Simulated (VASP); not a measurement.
# CoO (Fm-3m) in VASP: notebook

Runs on CoO. Level: r2SCAN+U. Tasks: single point.

Everything below comes from runs of VASP 6.6.1. Logs are shortened: lines on timing, memory, paths and dates and some standing lists are left out, and cuts for length are marked.

## Step 1: The cell of the first run

The structure is cubic, space group Fm-3m (No. 225). Conventional cell: a = 4.263 Å, b = 4.263 Å, c = 4.263 Å, α = 90.00°, β = 90.00°, γ = 90.00°. Within 2.8 Å of Co (site symmetry m-3m) lie 6 O at 2.13 Å. Within 2.8 Å of O (site symmetry m-3m) lie 6 Co at 2.13 Å.

## Step 2: Single point, r2SCAN+U, collinear spin, ferromagnetic start

File POSCAR:

```
CoO
1.0
    0.0000000000      2.1315016600      2.1315016600
    2.1315016600      0.0000000000      2.1315016600
    2.1315016600      2.1315016600      0.0000000000
Co O
1 1
Direct
    0.0000000000      0.0000000000      0.0000000000
    0.5000000000      0.5000000000      0.5000000000
```

File INCAR.step1:

```
SYSTEM = CoO
ALGO     = Normal         ! electronic algorithm
EDIFF    = 1E-5           ! SCF threshold, eV
ENCUT    = 660            ! plane-wave cutoff, eV
GGA      = PE             ! functional
GGA_COMPAT= .False.      
ISMEAR   = 0              ! smearing method
ISPIN    = 2              ! spin polarisation
LASPH    = .True.         ! aspherical terms in the spheres
LCHARG   = .False.        ! write CHGCAR
LDAU     = .True.         ! DFT+U
LDAUJ    = 0 0          
LDAUL    = 2 -1           ! shell
LDAUTYPE = 2            
LDAUU    = 4 0            ! U, eV
LMAXMIX  = 4              ! l up to which the mixer works
LREAL    = .False.        ! projectors in reciprocal space
LWAVE    = .True.         ! write WAVECAR
MAGMOM   = 2.93 0.2       ! initial moments
NBANDS   = 18             ! bands
NELM     = 200            ! most SCF steps
PREC     = Accurate       ! precision mode
SIGMA    = 0.05           ! smearing width, eV
```

File INCAR.step2:

```
SYSTEM = CoO
ALGO     = Normal         ! electronic algorithm
EDIFF    = 1E-6           ! SCF threshold, eV
ENCUT    = 660            ! plane-wave cutoff, eV
GGA_COMPAT= .False.      
ISIF     = 2              ! what is computed and relaxed
ISMEAR   = 0              ! smearing method
ISPIN    = 2              ! spin polarisation
ISTART   = 1            
LASPH    = .True.         ! aspherical terms in the spheres
LCHARG   = .False.        ! write CHGCAR
LDAU     = .True.         ! DFT+U
LDAUJ    = 0 0          
LDAUL    = 2 -1           ! shell
LDAUPRINT= 1            
LDAUTYPE = 2            
LDAUU    = 4 0            ! U, eV
LMAXMIX  = 4              ! l up to which the mixer works
LMIXTAU  = .True.       
LORBIT   = 11             ! projections on sites
LREAL    = .False.        ! projectors in reciprocal space
LWAVE    = .False.        ! write WAVECAR
MAGMOM   = 2.93 0.2       ! initial moments
METAGGA  = R2SCAN         ! meta-GGA
NBANDS   = 18             ! bands
NELM     = 200            ! most SCF steps
PREC     = Accurate       ! precision mode
SIGMA    = 0.05           ! smearing width, eV
```

File KPOINTS:

```
k-points
0
Gamma
  8 8 8
  0 0 0
```

Potentials or basis: VASP PAW PBE potentials, release 64 (Co, O).

Started as:

```sh
$ cat potpaw_PBE.64/Co/POTCAR potpaw_PBE.64/O/POTCAR > POTCAR
$ cp INCAR.step1 INCAR
$ mpirun -np 1 vasp_std > vasp.out
$ cp INCAR.step2 INCAR
$ mpirun -np 1 vasp_std > vasp.out
```

OUTCAR:

```text
SYSTEM = CoO
   EDIFF = 1E-6
   ENCUT = 660
   ISIF = 2
   ISMEAR = 0
   ISPIN = 2
   ISTART = 1
   LASPH = .True.
   LORBIT = 11
   LREAL = .False.
   METAGGA = R2SCAN
   NELM = 200
   PREC = Accurate

 ion  position               nearest neighbor table
   1  0.000  0.000  0.000-   2 2.13   2 2.13   2 2.13   2 2.13   2 2.13   2 2.13
   2  0.500  0.500  0.500-   1 2.13   1 2.13   1 2.13   1 2.13   1 2.13   1 2.13

  LATTYP: Found a face centered cubic cell.
 ALAT       =     4.2630033200

  Lattice vectors:

 A1 = (   0.0000000000,   2.1315016600,   2.1315016600)
 A2 = (   2.1315016600,   0.0000000000,   2.1315016600)
 A3 = (   2.1315016600,   2.1315016600,   0.0000000000)

Analysis of symmetry for initial positions (statically):
=====================================================================
 Subroutine PRICEL returns:
 Original cell was already a primitive cell.

 Routine SETGRP: Setting up the symmetry group for a
 face centered cubic supercell.

 Subroutine GETGRP returns: Found 48 space group operations
 (whereof 48 operations were pure point group operations)
 out of a pool of 48 trial point group operations.

The static configuration has the point symmetry O_h .

Analysis of symmetry for dynamics (positions and initial velocities):
=====================================================================
 Subroutine PRICEL returns:
 Original cell was already a primitive cell.

 Routine SETGRP: Setting up the symmetry group for a
 face centered cubic supercell.

 Subroutine GETGRP returns: Found 48 space group operations
 (whereof 48 operations were pure point group operations)
 out of a pool of 48 trial point group operations.

The dynamic configuration has the point symmetry O_h .

Analysis of structural, dynamic, and magnetic symmetry:
=====================================================================
 Subroutine PRICEL returns:
 Original cell was already a primitive cell.

 Routine SETGRP: Setting up the symmetry group for a
 face centered cubic supercell.

 Subroutine GETGRP returns: Found 48 space group operations
 (whereof 48 operations were pure point group operations)
 out of a pool of 48 trial point group operations.

The overall configuration has the point symmetry O_h .

 Subroutine INISYM returns: Found 48 space group operations
 (whereof 48 operations are pure point group operations),
 and found     1 'primitive' translations

----------------------------------------------------------------------------------------

                                     Primitive cell

  volume of cell :      19.3681

  direct lattice vectors                    reciprocal lattice vectors
     0.000000000  2.131501660  2.131501660    -0.234576407  0.234576407  0.234576407
     2.131501660  0.000000000  2.131501660     0.234576407 -0.234576407  0.234576407
     2.131501660  2.131501660  0.000000000     0.234576407  0.234576407 -0.234576407

  length of vectors
     3.014398556  3.014398556  3.014398556     0.406298254  0.406298254  0.406298254

  position of ions in fractional coordinates (direct lattice)
     0.000000000  0.000000000  0.000000000
     0.500000000  0.500000000  0.500000000

  ion indices of the primitive-cell ions
   primitive index   ion index
                 1           1
                 2           2

----------------------------------------------------------------------------------------

 KPOINTS: k-points

Automatic generation of k-mesh.
 Grid dimensions read from file:
 generate k-points for:    8    8    8

 Generating k-lattice:

  Cartesian coordinates                     Fractional coordinates (reciprocal lattice)
    -0.029322051  0.029322051  0.029322051     0.125000000  0.000000000  0.000000000
     0.029322051 -0.029322051  0.029322051     0.000000000  0.125000000  0.000000000
[... 52 lines left out ...]
   ISPIN  =      2    spin polarized calculation?
   LNONCOLLINEAR =      F non collinear calculations
   LSORBIT =      F    spin-orbit coupling
   LASPH  =      T    aspherical Exc in radial PAW
   ENCUT  =  660.0 eV  48.51 Ry    6.96 a.u.   6.31  6.31  6.31*2*pi/ulx,y,z
   NELM   =    200;   NELMIN=  2; NELMDL=  0     # of ELM steps
   EDIFF  = 0.1E-05   stopping-criterion for ELM
   LREAL  =      F    real-space projection
   EDIFFG = 0.1E-04   stopping-criterion for IOM
   NSW    =      0    number of steps for IOM
   IBRION =     -1    ionic relax: 0-MD 1-quasi-New 2-CG
   NFREE  =      0    steps in history (QN), initial steepest desc. (CG)
   ISIF   =      2    stress and relaxation
   ISYM   =      2    0-nonsym 1-usesym 2-fastsym
   POTIM  = 0.5000    time-step for ionic-motion
   TEBEG  =    0.0;   TEEND  =   0.0 temperature during run
   PSTRESS=    0.0 pullay stress
   NELECT =      15.0000    total number of electrons
   NUPDOWN=      -1.0000    fix difference up-down
   EMIN   =  10.00;   EMAX   =-10.00  energy-range for DOS
   EFERMI =   0.00;   METHOD = LEGACY
   ISMEAR =     0;   SIGMA  =   0.05  broadening in eV -4-tet -1-fermi 0-gaus
   EFERMI_NEDOS =   21; number of points for ismear=-14 and -15
   IALGO  =     38    algorithm
   IMIX   =      4    mixing-type and parameters
     AMIX     =   0.40;   BMIX     =  1.00
     AMIX_MAG =   1.60;   BMIX_MAG =  1.00
  volume/ion in A,a.u.               =       9.68        65.35
  Fermi-wavevector in a.u.,A,eV,Ry     =   1.503406  2.841025 30.752286  2.260229
  Thomas-Fermi vector in A             =   2.614520
   LORBIT       =     11    0 simple, 1 ext, 2 COOP (PROOUT), +10 PAW based schemes
 LDA+U is selected, type is set to LDAUTYPE =  2
   angular momentum for each species LDAUL =     2   -1
   U (eV)           for each species LDAUU =   4.0  0.0
   J (eV)           for each species LDAUJ =   0.0  0.0
   METAGGA = R2SCAN    functional components
   LHFCALC =     F    Hartree Fock is set to
   AEXX    =    0.0000 exact exchange contribution
   IVDW    =     0    specifies the selected vdW correction
   LEPSILON=     F    determine dielectric tensor
   LRPA    =     F    only Hartree local field effects (RPA)
 spin polarized calculation
 Gauss-broadening in eV      SIGMA  =   0.05
  energy-cutoff  :      660.00
  volume of cell :       19.37
 maximum number of plane-waves:       757
 NGX is ok and might be reduce to    28

atom =   1  type =  1  l = 2

 onsite density matrix

spin component  1

  0.9725  0.0000 -0.0000 -0.0000 -0.0000
  0.0000  0.9725  0.0000 -0.0000 -0.0000
 -0.0000  0.0000  1.0169  0.0000 -0.0000
 -0.0000 -0.0000  0.0000  0.9725 -0.0000
 -0.0000 -0.0000 -0.0000 -0.0000  1.0169

spin component  2

  0.6603 -0.0000  0.0000  0.0000 -0.0000
 -0.0000  0.6603 -0.0000  0.0000 -0.0000
  0.0000 -0.0000  0.1068 -0.0000  0.0000
  0.0000  0.0000 -0.0000  0.6603  0.0000
 -0.0000 -0.0000  0.0000  0.0000  0.1068

 occupancies and eigenvectors

  o =  0.1068  v =  0.0000  0.0000  0.0000  0.0000  0.0000  0.0000  0.0000  1.0000 -0.0000 -0.0023      0.0000  0.0000  0.0000  0.0000  0.0000  0.0000  0.0000  0.0000  0.0000  0.0000
  o =  0.1068  v =  0.0000  0.0000  0.0000  0.0000  0.0000  0.0000  0.0000  0.0023 -0.0000  1.0000      0.0000  0.0000  0.0000  0.0000  0.0000  0.0000  0.0000  0.0000  0.0000  0.0000
  o =  0.6603  v =  0.0000  0.0000  0.0000  0.0000  0.0000  0.0000 -0.8218  0.0000  0.5698  0.0000      0.0000  0.0000  0.0000  0.0000  0.0000  0.0000  0.0000  0.0000  0.0000  0.0000
  o =  0.6603  v =  0.0000  0.0000  0.0000  0.0000  0.0000  0.0000 -0.5698  0.0000 -0.8218  0.0000      0.0000  0.0000  0.0000  0.0000  0.0000  0.0000  0.0000  0.0000  0.0000  0.0000
  o =  0.6603  v =  0.0000  0.0000  0.0000  0.0000  0.0000  1.0000  0.0000  0.0000  0.0000  0.0000      0.0000  0.0000  0.0000  0.0000  0.0000  0.0000  0.0000  0.0000  0.0000  0.0000
  o =  0.9725  v =  1.0000  0.0000  0.0000  0.0000  0.0000  0.0000  0.0000  0.0000  0.0000  0.0000      0.0000  0.0000  0.0000  0.0000  0.0000  0.0000  0.0000  0.0000  0.0000  0.0000
  o =  0.9725  v =  0.0000  0.9535 -0.0000 -0.3013  0.0000  0.0000  0.0000  0.0000  0.0000  0.0000      0.0000  0.0000  0.0000  0.0000  0.0000  0.0000  0.0000  0.0000  0.0000  0.0000
  o =  0.9725  v =  0.0000  0.3013  0.0000  0.9535  0.0000  0.0000  0.0000  0.0000  0.0000  0.0000      0.0000  0.0000  0.0000  0.0000  0.0000  0.0000  0.0000  0.0000  0.0000  0.0000
  o =  1.0169  v =  0.0000  0.0000 -0.0062  0.0000 -1.0000  0.0000  0.0000  0.0000  0.0000  0.0000      0.0000  0.0000  0.0000  0.0000  0.0000  0.0000  0.0000  0.0000  0.0000  0.0000
  o =  1.0169  v =  0.0000  0.0000  1.0000 -0.0000 -0.0062  0.0000  0.0000  0.0000  0.0000  0.0000      0.0000  0.0000  0.0000  0.0000  0.0000  0.0000  0.0000  0.0000  0.0000  0.0000

 number of electron      14.9999998 magnetization       3.0000000

 Free energy of the ion-electron system (eV)
  ---------------------------------------------------
  ext. energy  EPLUGINS =         0.00000000
  ---------------------------------------------------
  free energy    TOTEN  =       -19.08930675 eV

  energy without entropy =      -19.08168714  energy(sigma->0) =      -19.08549695

 E-fermi :   7.1127     XC(G=0): -13.0629

 val. band max:        7.1062113420   @ k =   0.3750   0.0000   0.0000
 cond. band min:       7.1142841020   @ k =  -0.2500   0.2500   0.0000
 fundamental gap:      0.0080727600
 Fermi energy:         7.1127230475

 spin component 1

 k-point     1 :       0.0000    0.0000    0.0000
  band No.  band energies     occupation
      1     -13.3692      1.00000
      2       1.5917      1.00000
      3       1.5917      1.00000
      4       2.2810      1.00000
      5       2.2811      1.00000
      6       2.2811      1.00000
[... 1001 lines left out ...]
     17      37.2943      0.00000
     18      39.2195      0.00000

 [... further k-points ...]

------------------------ aborting loop because EDIFF is reached ----------------------------------------

  FORCE on cell =-STRESS in cart. coord.  units (eV):
  Direction    XX          YY          ZZ          XY          YZ          ZX
  --------------------------------------------------------------------------------------
  -------------------------------------------------------------------------------------
  Total       -0.9711469     -0.9711469     -0.9711469      0.0000000      0.0000000     -0.0000000
  in kB      -80.3356845    -80.3356845    -80.3356845      0.0000000      0.0000000     -0.0000000
  external PRESSURE =     -80.3356845 kB  Pullay stress =       0.0000000 kB

 VOLUME and BASIS-vectors are now :
 -----------------------------------------------------------------------------
  energy-cutoff  :      660.00
  volume of cell :       19.37
      direct lattice vectors                 reciprocal lattice vectors
     0.000000000  2.131501660  2.131501660    -0.234576407  0.234576407  0.234576407
     2.131501660  0.000000000  2.131501660     0.234576407 -0.234576407  0.234576407
     2.131501660  2.131501660  0.000000000     0.234576407  0.234576407 -0.234576407

 POSITION                                       TOTAL-FORCE (eV/Angst)
 -----------------------------------------------------------------------------------
      0.00000      0.00000      0.00000        -0.000000      0.000000      0.000000
      2.13150      2.13150      2.13150         0.000000     -0.000000     -0.000000
 -----------------------------------------------------------------------------------
    total drift:                                0.000000      0.000000      0.000000

  FREE ENERGIE OF THE ION-ELECTRON SYSTEM (eV)
  ---------------------------------------------------
  free  energy   TOTEN  =       -19.0893067505 eV

  energy  without entropy=      -19.0816871438  energy(sigma->0) =      -19.08549695

 total charge

# of ion       s       p       d       tot
------------------------------------------
    1        0.296   0.367   7.122   7.785
    2        1.551   3.491   0.000   5.042
--------------------------------------------------
tot          1.847   3.857   7.122  12.826

 magnetization (x)

# of ion       s       p       d       tot
------------------------------------------
    1        0.025   0.021   2.756   2.801
    2        0.022   0.198   0.000   0.219
--------------------------------------------------
tot          0.046   0.218   2.756   3.020
```

It took 4.9 min on 1 thread of Intel Xeon 8481C, shared host; peak memory 0.2 GiB.

Results:

```
Free energy                                           : -19.0893 eV
Pressure                                              : -8.0 GPa
Band gap on the k mesh                                : zero (filled and empty bands overlap)
Net moment                                            : 3.00 μB per cell
Site moments                                          : Co +2.80; O +0.22 μB
Valence electrons inside the program's atomic spheres : Co 7.79; O 5.04
```

Eigenvalues of the final occupation matrices:
| site | spin | trace | eigenvalues |
| --- | --- | --- | --- |
| site 1 d | 1 | 4.95 | 0.97 0.97 0.97 1.02 1.02 |
| site 1 d | 2 | 2.19 | 0.11 0.11 0.66 0.66 0.66 |

Caveat: the cell stands under tension; the PAW data sets were made with another functional, which shifts forces and pressure a little; a cell with one magnetic atom can't hold antiferromagnetic order, which such compounds often take.

[end of part 1 of 2]
